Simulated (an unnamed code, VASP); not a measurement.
**SiNi in VASP and in the unnamed code**

Contents of INCAR:

```
SYSTEM = SiNi
ALGO = Normal
EDIFF = 1E-6
EDIFFG = -0.02
ENCUT = 600
GGA = PS
IBRION = 2
ISIF = 3
ISMEAR = -1
ISPIN = 2
KPAR = 4
LASPH = .True.
LCHARG = .False.
LMAXMIX = 4
LORBIT = 11
LREAL = .False.
LWAVE = .False.
MAGMOM = 1 1 1 1 0 0 0 0
NELM = 150
NSW = 80
PREC = Accurate
SIGMA = 0.05
```

File KPOINTS:

```
k-points
0
Gamma
  4 6 4
  0 0 0
```

The input POSCAR:

```
SiNi
1.0
    5.1731000000      0.0000000000      0.0000000000
    0.0000000000      3.3381000000      0.0000000000
    0.0000000000      0.0000000000      5.6049000000
Ni Si
4 4
Direct
    0.9922100000      0.7500000000      0.8124800000
    0.5077900000      0.2500000000      0.3124800000
    0.4922100000      0.7500000000      0.6875200000
    0.0077900000      0.2500000000      0.1875200000
    0.6787200000      0.2500000000      0.9175000000
    0.8212800000      0.7500000000      0.4175000000
    0.1787200000      0.2500000000      0.5825000000
    0.3212800000      0.7500000000      0.0825000000
```

input.yaml

```yaml
crystal:
  lattice:
    - [5.1731, 0.0, 0.0]
    - [0.0, 3.3381, 0.0]
    - [0.0, 0.0, 5.6049]
  atoms:
    - { symbol: Ni, position: [0.99221, 0.75, 0.81248], spin: 1.0 }
    - { symbol: Ni, position: [0.50779, 0.25, 0.31248], spin: 1.0 }
    - { symbol: Ni, position: [0.49221, 0.75, 0.68752], spin: 1.0 }
    - { symbol: Ni, position: [0.00779, 0.25, 0.18752], spin: 1.0 }
    - { symbol: Si, position: [0.67872, 0.25, 0.9175] }
    - { symbol: Si, position: [0.82128, 0.75, 0.4175] }
    - { symbol: Si, position: [0.17872, 0.25, 0.5825] }
    - { symbol: Si, position: [0.32128, 0.75, 0.0825] }
kpoints:
  mp_grid: { grid: [4, 6, 4] }
scf:
  occupations: { method: fermi_dirac, width: 0.05 }
hamiltonian:
  xc: pbesol
  pseudopotentials: { kind: all_electron, lapw: { basis_error: 0.002 } }
magnetization:
  spin_polarized: true
output:
  forces: true
  stress: true
relax:
  f_tol: 0.02
  max_steps: 60
  cell: {}
```

Alike in both runs: task relaxation of cell and atoms; functional PBEsol; k mesh 4 × 6 × 4; occupations fermi-dirac, width 0.05 eV; collinear spin.

|  | VASP | unnamed code |
| --- | --- | --- |
| version | VASP 6.6.1 | unnamed code |
| potentials or method | VASP PAW PBE potentials, release 64 (Ni, Si), cutoff 600 eV | all-electron LAPW, scalar-relativistic |

```csv
,VASP,unnamed code,unnamed code less VASP
net moment per atom (μB),0.00,0.00,0.000
relaxed volume (Å³/atom),11.81,11.81,-0.009
relaxed length of the cell vector where the two differ most in proportion (Å),5.172,5.170,-0.0026
```

VASP's potentials were made for PBE, not for PBEsol. The unnamed code ran all-electron here, and VASP with PAW potentials.

Noted on the unnamed code's run: the k mesh is thin for a metal, which can move the energy by tens of meV per atom.

Cost of the runs:

|  | VASP | unnamed code |
| --- | --- | --- |
| wall time | not given | 170 s |
| run on | 4 cores (one MPI rank each) | 4 threads |
| processor | virtual AMD Turin | AMD EPYC 7R13 (Zen 3) |
| launch command | `mpirun -np 4 vasp_std > vasp.out` | `dft run input.yaml --threads 4 --pin off --max-ram 14336MiB --backend cpu --events-out ev --progress --plain --runs-dir out` |

Each run was timed once on a host shared with other jobs, which can slow it. The unnamed code's time covers its whole relaxation, of 5 steps. The unnamed code was a development build. These times show the scale of the cost.
